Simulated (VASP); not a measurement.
# SbAuCl4 (I-4) in VASP: settings compared

Aim: see how the results for SbAuCl4 move with the level of theory and the settings. Levels: PBEsol, r2SCAN+rVV10. Tasks: single point.

Everything below comes from runs of VASP 6.6.1. Logs are shortened: lines on timing, memory, paths and dates and some standing lists are left out, and cuts for length are marked.

### 1 The cell of the first run

The structure is tetragonal, space group I-4 (No. 82). Conventional cell: a = 5.691 Å, b = 5.691 Å, c = 10.768 Å, α = 90.00°, β = 90.00°, γ = 90.00°. Sb (site symmetry -4) has 4 Cl at 2.55 Å within 3.4 Å. Au (site symmetry -4) has 4 Cl at 2.51 Å within 3.3 Å. Within 3.3 Å of Cl (site symmetry 1) lie 1 Au at 2.51 Å and 1 Sb at 2.55 Å.

### 2 Single point, PBEsol

File INCAR:

```
SYSTEM = SbAuCl4
PREC = Accurate ; ENCUT = 500
EDIFF = 1E-6 ; ISMEAR = -1
SIGMA = 0.03 ; LREAL = .FALSE.
LASPH = .TRUE. ; NELM = 120
ALGO = Normal ; ISIF = 2
LWAVE = .FALSE. ; LCHARG = .FALSE.
GGA = PS ; NBANDS = 31
GGA_COMPAT = .FALSE.
```

File KPOINTS:

```
Automatic mesh
0
G
  6 6 6
  0 0 0
```

File POSCAR:

```
SbAuCl4
1.0
   -2.8456130977      2.8456130977      5.3838837820
    2.8456130977     -2.8456130977      5.3838837820
    2.8456130977      2.8456130977     -5.3838837820
Sb Au Cl
1 1 4
Direct
    0.0000000000      0.0000000000      0.0000000000
    0.7500000000      0.2500000000      0.5000000000
    0.1512678527      0.6222223827      1.0328323241
    0.5893900586      0.1184355286     -0.0328323241
    0.8815644714      0.8487321473      0.4709545300
    0.3777776173      0.4106099414      0.5290454700
```

Potentials or basis: VASP PAW PBE potentials, release 64 (Sb, Au, Cl).

Launch:

```
$ cat potpaw_PBE.64/Sb/POTCAR potpaw_PBE.64/Au/POTCAR potpaw_PBE.64/Cl/POTCAR > POTCAR
$ mpirun -np 1 vasp_std > vasp.out
```

OUTCAR:

```text
SYSTEM = SbAuCl4
   PREC = Accurate
   ENCUT = 500
   EDIFF = 1E-6
   ISMEAR = -1
   LREAL = .FALSE.
   LASPH = .TRUE.
   NELM = 120
   ISIF = 2
   GGA = PS

 ion  position               nearest neighbor table
   1  0.000  0.000  0.000-   6 2.55   3 2.55   4 2.55   5 2.55
   2  0.750  0.250  0.500-   3 2.51   5 2.51   6 2.51   4 2.51
   3  0.151  0.622  0.033-   2 2.51   1 2.55
   4  0.589  0.118  0.967-   2 2.51   1 2.55
   5  0.882  0.849  0.471-   2 2.51   1 2.55
   6  0.378  0.411  0.529-   2 2.51   1 2.55

  LATTYP: Found a body centered tetragonal cell.
 ALAT       =     5.6912261954
 C/A-ratio  =     1.8919943074

  Lattice vectors:

 A1 = (  -2.8456130977,   2.8456130977,   5.3838837820)
 A2 = (   2.8456130977,  -2.8456130977,   5.3838837820)
 A3 = (   2.8456130977,   2.8456130977,  -5.3838837820)

Analysis of symmetry for initial positions (statically):
=====================================================================
 Subroutine PRICEL returns:
 Original cell was already a primitive cell.

 Routine SETGRP: Setting up the symmetry group for a
 body centered tetragonal supercell.

 Subroutine GETGRP returns: Found  4 space group operations
 (whereof  4 operations were pure point group operations)
 out of a pool of 16 trial point group operations.

The static configuration has the point symmetry S_4 .

Analysis of symmetry for dynamics (positions and initial velocities):
=====================================================================
 Subroutine PRICEL returns:
 Original cell was already a primitive cell.

 Routine SETGRP: Setting up the symmetry group for a
 body centered tetragonal supercell.

 Subroutine GETGRP returns: Found  4 space group operations
 (whereof  4 operations were pure point group operations)
 out of a pool of 16 trial point group operations.

The dynamic configuration has the point symmetry S_4 .

 Subroutine INISYM returns: Found  4 space group operations
 (whereof  4 operations are pure point group operations),
 and found     1 'primitive' translations

----------------------------------------------------------------------------------------

                                     Primitive cell

  volume of cell :     174.3843

  direct lattice vectors                    reciprocal lattice vectors
    -2.845613098  2.845613098  5.383883782     0.000000000  0.175709059  0.092869761
     2.845613098 -2.845613098  5.383883782     0.175709059  0.000000000  0.092869761
     2.845613098  2.845613098 -5.383883782     0.175709059  0.175709059  0.000000000

  length of vectors
     6.721698623  6.721698623  6.721698623     0.198742210  0.198742210  0.248490134

  position of ions in fractional coordinates (direct lattice)
     0.000000000  0.000000000  0.000000000
     0.750000000  0.250000000  0.500000000
     0.151267853  0.622222383  0.032832324
     0.589390059  0.118435529  0.967167676
     0.881564471  0.848732147  0.470954530
     0.377777617  0.410609941  0.529045470

  ion indices of the primitive-cell ions
   primitive index   ion index
                 1           1
                 2           2
                 3           3
                 4           4
                 5           5
                 6           6

----------------------------------------------------------------------------------------

 KPOINTS: Automatic mesh

Automatic generation of k-mesh.
 Grid dimensions read from file:
 generate k-points for:    6    6    6

 Generating k-lattice:

  Cartesian coordinates                     Fractional coordinates (reciprocal lattice)
     0.000000000  0.029284843  0.015478293     0.166666667  0.000000000  0.000000000
     0.029284843  0.000000000  0.015478293     0.000000000  0.166666667  0.000000000
     0.029284843  0.029284843  0.000000000     0.000000000  0.000000000  0.166666667

  Length of vectors
     0.033123702  0.033123702  0.041415022

  Shift w.r.t. Gamma in fractional coordinates (k-lattice)
     0.000000000  0.000000000  0.000000000

 Subroutine IBZKPT returns following result:
 ===========================================

 Found     36 irreducible k-points:

 Following reciprocal coordinates:
            Coordinates               Weight
  0.000000  0.000000  0.000000      1.000000
  0.166667  0.000000  0.000000      8.000000
  0.333333 -0.000000  0.000000      8.000000
  0.500000 -0.000000  0.000000      4.000000
  0.166667  0.166667  0.000000      8.000000
  0.333333  0.166667  0.000000      8.000000
[... 16 lines left out ...]
  0.333333 -0.333333  0.166667      4.000000
 -0.166667  0.333333  0.166667      8.000000
 [... further k-points ...]
   k-points           NKPTS =     36   k-points in BZ     NKDIM =     36   number of bands    NBANDS=     31
   number of dos      NEDOS =    301   number of ions     NIONS =      6
   total plane-waves  NPLWV = 125000
   dimension x,y,z NGX =    50 NGY =   50 NGZ =   50
   dimension x,y,z NGXF=   100 NGYF=  100 NGZF=  100
   ions per type =               1   1   4
   NGX,Y,Z   is equivalent  to a cutoff of  12.37, 12.37, 12.37 a.u.
   NGXF,Y,Z  is equivalent  to a cutoff of  24.73, 24.73, 24.73 a.u.
 SYSTEM =  SbAuCl4
   PREC   = accura    normal or accurate (medium, high low for compatibility)
   ISTART =      0    job   : 0-new  1-cont  2-samecut
   ICHARG =      2    charge: 1-file 2-atom 10-const
   ISPIN  =      1    spin polarized calculation?
   LNONCOLLINEAR =      F non collinear calculations
   LSORBIT =      F    spin-orbit coupling
   LASPH  =      T    aspherical Exc in radial PAW
   ENCUT  =  500.0 eV  36.75 Ry    6.06 a.u.  12.26 12.26 12.26*2*pi/ulx,y,z
   NELM   =    120;   NELMIN=  2; NELMDL= -5     # of ELM steps
   EDIFF  = 0.1E-05   stopping-criterion for ELM
   LREAL  =      F    real-space projection
   EDIFFG = 0.1E-04   stopping-criterion for IOM
   NSW    =      0    number of steps for IOM
   IBRION =     -1    ionic relax: 0-MD 1-quasi-New 2-CG
   NFREE  =      0    steps in history (QN), initial steepest desc. (CG)
   ISIF   =      2    stress and relaxation
   ISYM   =      2    0-nonsym 1-usesym 2-fastsym
   POTIM  = 0.5000    time-step for ionic-motion
   TEBEG  =    0.0;   TEEND  =   0.0 temperature during run
   PSTRESS=    0.0 pullay stress
   NELECT =      44.0000    total number of electrons
   NUPDOWN=      -1.0000    fix difference up-down
   EMIN   =  10.00;   EMAX   =-10.00  energy-range for DOS
   EFERMI =   0.00;   METHOD = LEGACY
   ISMEAR =    -1;   SIGMA  =   0.03  broadening in eV -4-tet -1-fermi 0-gaus
   EFERMI_NEDOS =   21; number of points for ismear=-14 and -15
   IALGO  =     38    algorithm
   IMIX   =      4    mixing-type and parameters
     AMIX     =   0.40;   BMIX     =  1.00
     AMIX_MAG =   1.60;   BMIX_MAG =  1.00
  volume/ion in A,a.u.               =      29.06       196.13
  Fermi-wavevector in a.u.,A,eV,Ry     =   1.034483  1.954889 14.560338  1.070155
  Thomas-Fermi vector in A             =   2.168780
   LORBIT       =      0    0 simple, 1 ext, 2 COOP (PROOUT), +10 PAW based schemes
   GGA     = PS    functional components
   LHFCALC =     F    Hartree Fock is set to
   AEXX    =    0.0000 exact exchange contribution
   IVDW    =     0    specifies the selected vdW correction
   LEPSILON=     F    determine dielectric tensor
   LRPA    =     F    only Hartree local field effects (RPA)
 non-spin polarized calculation
  energy-cutoff  :      500.00
  volume of cell :      174.38
 maximum number of plane-waves:      4464
 NGX is ok and might be reduce to    50
   NGX = 25   NGY = 25   NGZ = 25

 number of electron      44.0000003 magnetization

 Free energy of the ion-electron system (eV)
  ---------------------------------------------------
  ext. energy  EPLUGINS =         0.00000000
  ---------------------------------------------------
  free energy    TOTEN  =       -18.70842316 eV

  energy without entropy =      -18.70842316  energy(sigma->0) =      -18.70842316

 E-fermi :   2.2513     XC(G=0):  -8.4467

 val. band max:        1.6100394138   @ k =   0.5000   0.5000   0.3333
 cond. band min:       3.6797682836   @ k =   0.5000   0.5000   0.5000
 fundamental gap:      2.0697288698
 Fermi energy:         2.2512629536

 k-point     1 :       0.0000    0.0000    0.0000
  band No.  band energies     occupation
      1     -13.5733      2.00000
      2     -12.8804      2.00000
      3     -12.8804      2.00000
      4     -12.8486      2.00000
      5      -7.1786      2.00000
      6      -3.0809      2.00000
[... 23 lines left out ...]
     30       9.0662      0.00000
     31       9.5887      0.00000

 k-point     2 :       0.1667    0.0000    0.0000
  band No.  band energies     occupation
      1     -13.5290      2.00000
      2     -12.9078      2.00000
      3     -12.8941      2.00000
      4     -12.8597      2.00000
      5      -7.1770      2.00000
      6      -3.0762      2.00000
[... 23 lines left out ...]
     30       9.3630      0.00000
     31       9.7883      0.00000

 k-point     3 :       0.3333   -0.0000    0.0000
  band No.  band energies     occupation
      1     -13.4167      2.00000
      2     -12.9929      2.00000
      3     -12.9174      2.00000
      4     -12.8794      2.00000
      5      -7.1729      2.00000
      6      -3.1544      2.00000
[... 23 lines left out ...]
     30       9.5298      0.00000
     31       9.9422      0.00000

 k-point     4 :       0.5000   -0.0000    0.0000
  band No.  band energies     occupation
      1     -13.3313      2.00000
      2     -13.0666      2.00000
      3     -12.9279      2.00000
      4     -12.8889      2.00000
      5      -7.1703      2.00000
      6      -3.1918      2.00000
[... 635 lines left out ...]
     30       9.4000      0.00000
     31       9.8076      0.00000

 k-point    23 :       0.3333   -0.3333    0.1667
  band No.  band energies     occupation
      1     -13.3194      2.00000
      2     -13.0190      2.00000
      3     -12.9918      2.00000
      4     -12.8815      2.00000
      5      -7.1894      2.00000
      6      -3.3152      2.00000
[... 23 lines left out ...]
     30       9.5763      0.00000
     31       9.6690      0.00000

 k-point    24 :      -0.1667    0.3333    0.1667
  band No.  band energies     occupation
      1     -13.3344      2.00000
      2     -13.0399      2.00000
      3     -12.9720      2.00000
      4     -12.8682      2.00000
      5      -7.1705      2.00000
      6      -3.2064      2.00000
[... 23 lines left out ...]
     30       9.5104      0.00000
     31       9.8248      0.00000

 [... further k-points ...]
[... 5 lines left out ...]
  --------------------------------------------------------------------------------------
  -------------------------------------------------------------------------------------
  Total       -0.1065664     -0.1065664     -0.1047796      0.0000001     -0.0000000      0.0000000
  in kB       -0.9790924     -0.9790924     -0.9626758      0.0000011     -0.0000000      0.0000000
  external PRESSURE =      -0.9736202 kB  Pullay stress =       0.0000000 kB

 VOLUME and BASIS-vectors are now :
 -----------------------------------------------------------------------------
  energy-cutoff  :      500.00
  volume of cell :      174.38
      direct lattice vectors                 reciprocal lattice vectors
    -2.845613098  2.845613098  5.383883782     0.000000000  0.175709059  0.092869761
     2.845613098 -2.845613098  5.383883782     0.175709059  0.000000000  0.092869761
     2.845613098  2.845613098 -5.383883782     0.175709059  0.175709059  0.000000000

 POSITION                                       TOTAL-FORCE (eV/Angst)
 -----------------------------------------------------------------------------------
      0.00000      0.00000      0.00000        -0.000000      0.000000     -0.000000
     -0.00000      2.84561      2.69194        -0.000000     -0.000000     -0.000000
      1.43358     -1.24673      3.98762        -0.000882     -0.008550      0.002936
      1.41203      4.09234     -1.39627         0.000882      0.008550      0.002936
      1.24673      1.43358      6.78015         0.008550     -0.000882     -0.002936
      1.59889      1.41203      1.39627        -0.008550      0.000882     -0.002936
 -----------------------------------------------------------------------------------
    total drift:                               -0.000000     -0.000000     -0.000000

  FREE ENERGIE OF THE ION-ELECTRON SYSTEM (eV)
  ---------------------------------------------------
  free  energy   TOTEN  =       -18.7084231639 eV

  energy  without entropy=      -18.7084231638  energy(sigma->0) =      -18.70842316
```

It took 9 min on 1 thread of Intel Xeon 8259CL, shared host; peak memory 0.45 GiB.

What came out:

| Quantity | Value |
| --- | --- |
| Free energy | -18.7084 eV |
| Pressure | -0.1 GPa |
| Largest force | 0.009 eV/Å |
| Band gap on the k mesh | 2.07 eV (least direct gap 2.09 eV) |

Forces on the atoms (eV/Å):
```
Sb   0.000  0.000  0.000
Au   0.000  0.000  0.000
Cl  -0.001 -0.009  0.003
Cl   0.001  0.009  0.003
Cl   0.009 -0.001 -0.003
Cl  -0.009  0.001 -0.003
```

Levels at points of the mesh, in eV from the valence-band top:
```tsv
k point	band 20	band 21	band 22	band 23	band 24	band 25
(0.00, 0.00, 0.00)	-0.39	-0.39	-0.36	2.32	2.83	3.02
(0.50, 0.00, 0.00)	-0.63	-0.36	-0.11	2.50	2.85	2.89
(0.50, 0.50, 0.00)	-0.40	-0.38	-0.25	2.47	2.66	3.08
(0.50, 0.50, 0.50)	-0.64	-0.62	-0.02	2.07	2.50	2.50
```

Caveat: the PAW data sets were made with another functional, which shifts forces and pressure a little; spin-orbit coupling is left out, which moves the levels of the heavy elements.

(Continued in part 2 of 2.)
